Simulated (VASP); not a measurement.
# KMgF3 (Pm-3m) in VASP: single point with PBE

Aim: the single point of KMgF3 with PBE.

All numbers are computed with VASP 6.6.1; they aren't measurements. Logs are shortened: lines on timing, memory, paths and dates and some standing lists are left out, and cuts for length are marked.

**1. The cell of the first run**

Symmetry: Pm-3m, No. 221, cubic system. Conventional cell: a = 4.054 Å, b = 4.054 Å, c = 4.054 Å, α = 90.00°, β = 90.00°, γ = 90.00°. K (site symmetry m-3m) has 12 F at 2.87 Å and 8 Mg at 3.51 Å within 3.8 Å. Mg (site symmetry m-3m) has 6 F at 2.03 Å within 2.7 Å. F (site symmetry 4/mmm) has 2 Mg at 2.03 Å within 2.7 Å.

**2. Single point, PBE**

INCAR

```
SYSTEM = KMgF3
ALGO = Normal
EDIFF = 1E-6
ENCUT = 600
GGA = PE
GGA_COMPAT = .FALSE.
ISIF = 2
ISMEAR = 0
LASPH = .TRUE.
LCHARG = .TRUE.
LELF = .TRUE.
LREAL = .FALSE.
LVHAR = .TRUE.
LWAVE = .FALSE.
NBANDS = 24
NELM = 120
PREC = Accurate
SIGMA = 0.01
```

KPOINTS

```
k-points
0
G
  6 6 6
  0 0 0
```

POSCAR

```
KMgF3
1.0
    4.0541638622      0.0000000000      0.0000000000
    0.0000000000      4.0541638622      0.0000000000
    0.0000000000      0.0000000000      4.0541638622
K Mg F
1 1 3
Direct
    0.5000000000      0.5000000000      0.5000000000
    0.0000000000      0.0000000000      0.0000000000
    0.5000000000      0.0000000000      0.0000000000
    0.0000000000      0.0000000000      0.5000000000
    0.0000000000      0.5000000000      0.0000000000
```

Potentials or basis: VASP PAW PBE potentials, release 64 (K_sv, Mg, F).

On the command line:

```sh
$ cat potpaw_PBE.64/K_sv/POTCAR potpaw_PBE.64/Mg/POTCAR potpaw_PBE.64/F/POTCAR > POTCAR
$ mpirun -np 1 vasp_std > vasp.out
```

OUTCAR:

```text
SYSTEM = KMgF3
   EDIFF = 1E-6
   ENCUT = 600
   GGA = PE
   ISIF = 2
   ISMEAR = 0
   LASPH = .TRUE.
   LREAL = .FALSE.
   NELM = 120
   PREC = Accurate

 ion  position               nearest neighbor table
   1  0.500  0.500  0.500-   2 3.51   2 3.51   2 3.51   2 3.51   2 3.51   2 3.51   2 3.51   2 3.51

   2  0.000  0.000  0.000-   3 2.03   4 2.03   5 2.03   4 2.03   5 2.03   3 2.03   1 3.51   1 3.51
                             1 3.51   1 3.51   1 3.51   1 3.51   1 3.51   1 3.51
   3  0.500  0.000  0.000-   2 2.03   2 2.03
   4  0.000  0.000  0.500-   2 2.03   2 2.03
   5  0.000  0.500  0.000-   2 2.03   2 2.03

  LATTYP: Found a simple cubic cell.
 ALAT       =     4.0541638622

  Lattice vectors:

 A1 = (   4.0541638622,   0.0000000000,   0.0000000000)
 A2 = (   0.0000000000,   4.0541638622,   0.0000000000)
 A3 = (   0.0000000000,   0.0000000000,   4.0541638622)

Analysis of symmetry for initial positions (statically):
=====================================================================
 Subroutine PRICEL returns:
 Original cell was already a primitive cell.

 Routine SETGRP: Setting up the symmetry group for a
 simple cubic supercell.

 Subroutine GETGRP returns: Found 48 space group operations
 (whereof 48 operations were pure point group operations)
 out of a pool of 48 trial point group operations.

The static configuration has the point symmetry O_h .

Analysis of symmetry for dynamics (positions and initial velocities):
=====================================================================
 Subroutine PRICEL returns:
 Original cell was already a primitive cell.

 Routine SETGRP: Setting up the symmetry group for a
 simple cubic supercell.

 Subroutine GETGRP returns: Found 48 space group operations
 (whereof 48 operations were pure point group operations)
 out of a pool of 48 trial point group operations.

The dynamic configuration has the point symmetry O_h .

 Subroutine INISYM returns: Found 48 space group operations
 (whereof 48 operations are pure point group operations),
 and found     1 'primitive' translations

----------------------------------------------------------------------------------------

                                     Primitive cell

  volume of cell :      66.6352

  direct lattice vectors                    reciprocal lattice vectors
     4.054163862  0.000000000  0.000000000     0.246659986  0.000000000  0.000000000
     0.000000000  4.054163862  0.000000000     0.000000000  0.246659986  0.000000000
     0.000000000  0.000000000  4.054163862     0.000000000  0.000000000  0.246659986

  length of vectors
     4.054163862  4.054163862  4.054163862     0.246659986  0.246659986  0.246659986

  position of ions in fractional coordinates (direct lattice)
     0.500000000  0.500000000  0.500000000
     0.000000000  0.000000000  0.000000000
     0.500000000  0.000000000  0.000000000
     0.000000000  0.000000000  0.500000000
     0.000000000  0.500000000  0.000000000

  ion indices of the primitive-cell ions
   primitive index   ion index
                 1           1
                 2           2
                 3           3
                 4           4
                 5           5

----------------------------------------------------------------------------------------

 KPOINTS: k-points

Automatic generation of k-mesh.
 Grid dimensions read from file:
 generate k-points for:    6    6    6

 Generating k-lattice:

  Cartesian coordinates                     Fractional coordinates (reciprocal lattice)
     0.041109998  0.000000000  0.000000000     0.166666667  0.000000000  0.000000000
     0.000000000  0.041109998  0.000000000     0.000000000  0.166666667  0.000000000
     0.000000000  0.000000000  0.041109998     0.000000000  0.000000000  0.166666667

  Length of vectors
     0.041109998  0.041109998  0.041109998

  Shift w.r.t. Gamma in fractional coordinates (k-lattice)
     0.000000000  0.000000000  0.000000000

 Subroutine IBZKPT returns following result:
 ===========================================

 Found     20 irreducible k-points:

 Following reciprocal coordinates:
            Coordinates               Weight
  0.000000  0.000000  0.000000      1.000000
  0.166667  0.000000  0.000000      6.000000
  0.333333  0.000000  0.000000      6.000000
  0.500000  0.000000  0.000000      3.000000
  0.166667  0.166667  0.000000     12.000000
  0.333333  0.166667  0.000000     24.000000
[... 12 lines left out ...]
  0.500000  0.500000  0.333333      6.000000
  0.500000  0.500000  0.500000      1.000000
   k-points           NKPTS =     20   k-points in BZ     NKDIM =     20   number of bands    NBANDS=     24
   number of dos      NEDOS =    301   number of ions     NIONS =      5
   total plane-waves  NPLWV =  32768
   dimension x,y,z NGX =    32 NGY =   32 NGZ =   32
   dimension x,y,z NGXF=    64 NGYF=   64 NGZF=   64
   ions per type =               1   1   3
   NGX,Y,Z   is equivalent  to a cutoff of  13.12, 13.12, 13.12 a.u.
   NGXF,Y,Z  is equivalent  to a cutoff of  26.24, 26.24, 26.24 a.u.
 SYSTEM =  KMgF3
   PREC   = accura    normal or accurate (medium, high low for compatibility)
   ISTART =      0    job   : 0-new  1-cont  2-samecut
   ICHARG =      2    charge: 1-file 2-atom 10-const
   ISPIN  =      1    spin polarized calculation?
   LNONCOLLINEAR =      F non collinear calculations
   LSORBIT =      F    spin-orbit coupling
   LASPH  =      T    aspherical Exc in radial PAW
   ENCUT  =  600.0 eV  44.10 Ry    6.64 a.u.   8.10  8.10  8.10*2*pi/ulx,y,z
   NELM   =    120;   NELMIN=  2; NELMDL= -5     # of ELM steps
   EDIFF  = 0.1E-05   stopping-criterion for ELM
   LREAL  =      F    real-space projection
[... 7 lines left out ...]
   TEBEG  =    0.0;   TEEND  =   0.0 temperature during run
   PSTRESS=    0.0 pullay stress
   NELECT =      32.0000    total number of electrons
   NUPDOWN=      -1.0000    fix difference up-down
   EMIN   =  10.00;   EMAX   =-10.00  energy-range for DOS
   EFERMI =   0.00;   METHOD = LEGACY
   ISMEAR =     0;   SIGMA  =   0.01  broadening in eV -4-tet -1-fermi 0-gaus
   EFERMI_NEDOS =   21; number of points for ismear=-14 and -15
   IALGO  =     38    algorithm
   IMIX   =      4    mixing-type and parameters
     AMIX     =   0.40;   BMIX     =  1.00
     AMIX_MAG =   1.60;   BMIX_MAG =  1.00
  volume/ion in A,a.u.               =      13.33        89.94
  Fermi-wavevector in a.u.,A,eV,Ry     =   1.282006  2.422641 22.361725  1.643540
  Thomas-Fermi vector in A             =   2.414343
   LORBIT       =      0    0 simple, 1 ext, 2 COOP (PROOUT), +10 PAW based schemes
   GGA     = PE    functional components
   LHFCALC =     F    Hartree Fock is set to
   AEXX    =    0.0000 exact exchange contribution
   IVDW    =     0    specifies the selected vdW correction
   LEPSILON=     F    determine dielectric tensor
   LRPA    =     F    only Hartree local field effects (RPA)
 non-spin polarized calculation
 Gauss-broadening in eV      SIGMA  =   0.01
  energy-cutoff  :      600.00
  volume of cell :       66.64
 maximum number of plane-waves:      2272
   NGX = 17   NGY = 17   NGZ = 17

 number of electron      32.0000043 magnetization

 Free energy of the ion-electron system (eV)
  ---------------------------------------------------
  ext. energy  EPLUGINS =         0.00000000
  ---------------------------------------------------
  free energy    TOTEN  =       -24.45719054 eV

  energy without entropy =      -24.45719054  energy(sigma->0) =      -24.45719054

 E-fermi :  -1.7568     XC(G=0):  -9.4338

 val. band max:       -1.8533200851   @ k =   0.5000   0.5000   0.5000
 cond. band min:       5.0778455333   @ k =   0.0000   0.0000   0.0000
 fundamental gap:      6.9311656184
 Fermi energy:        -1.7568025819

 k-point     1 :       0.0000    0.0000    0.0000
  band No.  band energies     occupation
      1     -27.6111      2.00000
      2     -21.8413      2.00000
      3     -21.2523      2.00000
      4     -21.2523      2.00000
      5     -11.0967      2.00000
      6     -11.0967      2.00000
[... 16 lines left out ...]
     23      11.5758      0.00000
     24      14.4569      0.00000

 k-point     2 :       0.1667    0.0000    0.0000
  band No.  band energies     occupation
      1     -27.6059      2.00000
      2     -21.8126      2.00000
      3     -21.2854      2.00000
      4     -21.2506      2.00000
      5     -11.0964      2.00000
      6     -11.0858      2.00000
[... 16 lines left out ...]
     23      11.5717      0.00000
     24      14.3381      0.00000

 k-point     3 :       0.3333    0.0000    0.0000
  band No.  band energies     occupation
      1     -27.5955      2.00000
      2     -21.7420      2.00000
      3     -21.3649      2.00000
      4     -21.2472      2.00000
      5     -11.0956      2.00000
      6     -11.0639      2.00000
[... 16 lines left out ...]
     23      11.6241      0.00000
     24      14.0025      0.00000

 k-point     4 :       0.5000    0.0000    0.0000
  band No.  band energies     occupation
      1     -27.5902      2.00000
      2     -21.6929      2.00000
      3     -21.4184      2.00000
      4     -21.2454      2.00000
      5     -11.0953      2.00000
      6     -11.0528      2.00000
[... 16 lines left out ...]
     23      12.2367      0.00000
     24      13.1652      0.00000

 k-point     5 :       0.1667    0.1667    0.0000
  band No.  band energies     occupation
      1     -27.6011      2.00000
      2     -21.7832      2.00000
      3     -21.2986      2.00000
      4     -21.2670      2.00000
      5     -11.1124      2.00000
      6     -11.0754      2.00000
[... 16 lines left out ...]
     23      11.6171      0.00000
     24      13.7716      0.00000

 k-point     6 :       0.3333    0.1667    0.0000
  band No.  band energies     occupation
      1     -27.5913      2.00000
      2     -21.7101      2.00000
      3     -21.3685      2.00000
      4     -21.2705      2.00000
      5     -11.1181      2.00000
      6     -11.0732      2.00000
[... 16 lines left out ...]
     23      11.7367      0.00000
     24      13.3675      0.00000
[... 271 lines left out ...]
 k-point    17 :       0.3333    0.3333    0.3333
  band No.  band energies     occupation
      1     -27.5730      2.00000
      2     -21.5424      2.00000
      3     -21.3783      2.00000
      4     -21.3783      2.00000
      5     -11.1876      2.00000
      6     -11.1876      2.00000
[... 16 lines left out ...]
     23      12.5484      0.00000
     24      13.3349      0.00000

 k-point    18 :       0.5000    0.3333    0.3333
  band No.  band energies     occupation
      1     -27.5697      2.00000
      2     -21.4878      2.00000
      3     -21.4230      2.00000
      4     -21.3747      2.00000
      5     -11.2090      2.00000
      6     -11.2013      2.00000
[... 16 lines left out ...]
     23      12.0896      0.00000
     24      12.8501      0.00000

 k-point    19 :       0.5000    0.5000    0.3333
  band No.  band energies     occupation
      1     -27.5668      2.00000
      2     -21.4276      2.00000
      3     -21.4208      2.00000
      4     -21.4208      2.00000
      5     -11.2293      2.00000
      6     -11.2293      2.00000
[... 16 lines left out ...]
     23      12.4402      0.00000
     24      12.4402      0.00000

 k-point    20 :       0.5000    0.5000    0.5000
  band No.  band energies     occupation
      1     -27.5640      2.00000
      2     -21.4167      2.00000
      3     -21.4167      2.00000
      4     -21.4167      2.00000
      5     -11.2505      2.00000
      6     -11.2505      2.00000
[... 16 lines left out ...]
     23      12.6295      0.00000
     24      12.8075      0.00000

------------------------ aborting loop because EDIFF is reached ----------------------------------------

  FORCE on cell =-STRESS in cart. coord.  units (eV):
  Direction    XX          YY          ZZ          XY          YZ          ZX
  --------------------------------------------------------------------------------------
  -------------------------------------------------------------------------------------
  Total       -0.2225664     -0.2225664     -0.2225664      0.0000000      0.0000000      0.0000000
  in kB       -5.3513867     -5.3513867     -5.3513867      0.0000000      0.0000000      0.0000000
  external PRESSURE =      -5.3513867 kB  Pullay stress =       0.0000000 kB

 VOLUME and BASIS-vectors are now :
 -----------------------------------------------------------------------------
  energy-cutoff  :      600.00
  volume of cell :       66.64
      direct lattice vectors                 reciprocal lattice vectors
     4.054163862  0.000000000  0.000000000     0.246659986  0.000000000  0.000000000
     0.000000000  4.054163862  0.000000000     0.000000000  0.246659986  0.000000000
     0.000000000  0.000000000  4.054163862     0.000000000  0.000000000  0.246659986

 POSITION                                       TOTAL-FORCE (eV/Angst)
 -----------------------------------------------------------------------------------
      2.02708      2.02708      2.02708         0.000000      0.000000      0.000000
      0.00000      0.00000      0.00000         0.000000      0.000000      0.000000
      2.02708      0.00000      0.00000         0.000000      0.000000      0.000000
      0.00000      0.00000      2.02708         0.000000      0.000000      0.000000
      0.00000      2.02708      0.00000         0.000000      0.000000      0.000000
 -----------------------------------------------------------------------------------
    total drift:                                0.000000      0.000000     -0.000000

  FREE ENERGIE OF THE ION-ELECTRON SYSTEM (eV)
  ---------------------------------------------------
  free  energy   TOTEN  =       -24.4571905419 eV

  energy  without entropy=      -24.4571905419  energy(sigma->0) =      -24.45719054
```

Run time: 36 s. Hardware: 1 thread of Intel Xeon 8481C, shared host; peak memory 0.2 GiB.

Results:

```yaml
Free_energy: -24.4572 eV
Pressure: -0.5 GPa
Band_gap_on_the_k_mesh: 6.93 eV (least direct gap 7.25 eV)
```

Levels at points of the mesh, in eV from the valence-band top:
```tsv
k point	band 12	band 13	band 14	band 15	band 16	band 17	band 18	band 19	band 20	band 21
(0.00, 0.00, 0.00)	-0.58	-0.58	-0.32	-0.32	-0.32	6.93	10.01	10.01	12.11	12.11
(0.50, 0.00, 0.00)	-0.80	-0.80	-0.79	-0.50	-0.50	9.80	9.93	10.99	12.57	12.57
(0.50, 0.50, 0.00)	-0.95	-0.95	-0.85	-0.85	-0.02	10.61	11.44	12.16	12.16	12.61
(0.50, 0.50, 0.50)	-1.07	-1.07	0.00	0.00	0.00	10.24	10.24	10.24	13.57	13.85
```
